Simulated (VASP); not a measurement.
Input of a VASP 6.6.1 run:

Contents of INCAR:

```
SYSTEM = HfSn3S8
PREC = Accurate ; ENCUT = 520
EDIFF = 1E-7 ; ISMEAR = 0
SIGMA = 0.02 ; LREAL = .FALSE.
LASPH = .TRUE. ; NELM = 100
ALGO = Normal ; ISIF = 2
LWAVE = .FALSE. ; LCHARG = .FALSE.
GGA = PE ; NBANDS = 62
```

KPOINTS

```
Automatic mesh
0
G
  6 6 4
  0 0 0
```

File POSCAR:

```
HfSn3S8
1.0
    7.3978110645      0.0000000000      0.0000000000
   -3.6989055322      6.4066923142      0.0000000000
    0.0000000000      0.0000000000      6.8166630203
Hf Sn S
1 3 8
Direct
    0.0000000000      0.0000000000      0.0000000000
    0.5000000000      0.5000000000      0.0000000000
    0.5000000000      0.0000000000      0.0000000000
    0.0000000000      0.5000000000      0.0000000000
    0.6693214961      0.8346607480      0.2165609801
    0.6666666667      0.3333333333      0.2148821639
    0.1653392520      0.8346607480      0.2165609801
    0.1653392520      0.3306785039      0.2165609801
    0.8346607480      0.6693214961      0.7834390199
    0.8346607480      0.1653392520      0.7834390199
    0.3333333333      0.6666666667      0.7851178361
    0.3306785039      0.1653392520      0.7834390199
```

Potentials or basis: VASP PAW PBE potentials, release 64 (Hf_pv, Sn_d, S).

Launch:

```bash
$ cat potpaw_PBE.64/Hf_pv/POTCAR potpaw_PBE.64/Sn_d/POTCAR potpaw_PBE.64/S/POTCAR > POTCAR
$ mpirun -np 1 vasp_std > vasp.out
```

What does it give for the pressure?

-0.2 GPa.

What does it give for the band gap on the k mesh?

0.90 eV (least direct gap 0.97 eV).

Estimate the largest force.

0.039 eV/Å.

Stress tensor (GPa, compression positive):
```
-0.24  0.00  0.00
 0.00 -0.24  0.00
 0.00  0.00 -0.12
```

Caveat: spin-orbit coupling is left out, which moves the levels of the heavy elements; this functional lacks dispersion, which binds layers or chains, so the pressure and a relaxed spacing across them are unreliable. A k mesh can miss the band edges.

Cost: the PBE single point behind this (12 atoms in its input) took 14 min of wall time on one MPI rank of AMD EPYC 7R43 (Zen 3). The host was shared, so the time is rough.
